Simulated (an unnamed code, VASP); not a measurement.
## Te: VASP beside the unnamed code

File INCAR:

```
SYSTEM = Te
ALGO     = Normal         ! electronic algorithm
EDIFF    = 1E-6           ! SCF threshold, eV
ENCUT    = 520            ! plane-wave cutoff, eV
GGA      = PS             ! functional
ISIF     = 2              ! what is computed and relaxed
ISMEAR   = -1             ! smearing method
LASPH    = .True.         ! aspherical terms in the spheres
LCHARG   = .False.        ! write CHGCAR
LREAL    = .False.        ! projectors in reciprocal space
LWAVE    = .False.        ! write WAVECAR
NBANDS   = 13             ! bands
NELM     = 60             ! most SCF steps
PREC     = Accurate       ! precision mode
SIGMA    = 0.1            ! smearing width, eV
```

The input KPOINTS:

```
k-points
0
Gamma
  10 10 10
  0 0 0
```

Contents of POSCAR:

```
Te
1.0
    0.0000000000      2.8008349864      2.8008349864
    2.8008349864      0.0000000000      2.8008349864
    2.8008349864      2.8008349864      0.0000000000
Te
2
Direct
   -0.1250000000     -0.1250000000     -0.1250000000
    0.1250000000      0.1250000000      0.1250000000
```

Input for the unnamed code:

```yaml
crystal:
  lattice:
    - [0.0, 2.8008349864, 2.8008349864]
    - [2.8008349864, 0.0, 2.8008349864]
    - [2.8008349864, 2.8008349864, 0.0]
  atoms:
    - { symbol: Te, position: [-0.125, -0.125, -0.125] }
    - { symbol: Te, position: [0.125, 0.125, 0.125] }
kpoints:
  mp_grid: { grid: [10, 10, 10] }
scf:
  occupations: { method: fermi_dirac, width: 0.1 }
hamiltonian:
  xc: pbesol
  pseudopotentials: { kind: all_electron, lapw: { basis_error: 0.001 } }
output:
  forces: true
  stress: true
  eigenvalues: true
  populations: true
```

Change from the starting cell: volume scaled by 0.5, LAPW.

Alike in both runs: task single point; functional PBEsol; k mesh 10 × 10 × 10; occupations fermi-dirac, width 0.1 eV; no spin polarisation.

```csv
,VASP,unnamed code
version,VASP 6.6.1,unnamed code
potentials or method,"VASP PAW PBE potentials, release 64 (Te), cutoff 520 eV","all-electron LAPW, scalar-relativistic"
```

|  | VASP | unnamed code | unnamed code less VASP |
| --- | --- | --- | --- |
| pressure (GPa) | 93.7 | 92.0 | -1.75 |

VASP's potentials were made for PBE, not for PBEsol. Both programs put the cell under a high pressure, so it lies far from rest at this level. The unnamed code ran all-electron here, and VASP with PAW potentials.

Spin-orbit coupling is off throughout. Noted on VASP's run: the cell as given lies far from equilibrium.

Cost of the runs:

- unnamed code: 23 s of wall time on 1 thread of an Arm Neoverse V1, started by `dft run input.yaml --threads 1 --pin off --max-ram 2048MiB --backend cpu --events-out ev --progress --plain --runs-dir out`.

Each run was timed once on a host shared with other jobs, which can slow it. A time includes anything else that the run computed. The unnamed code was a development build. These times show the scale of the cost.
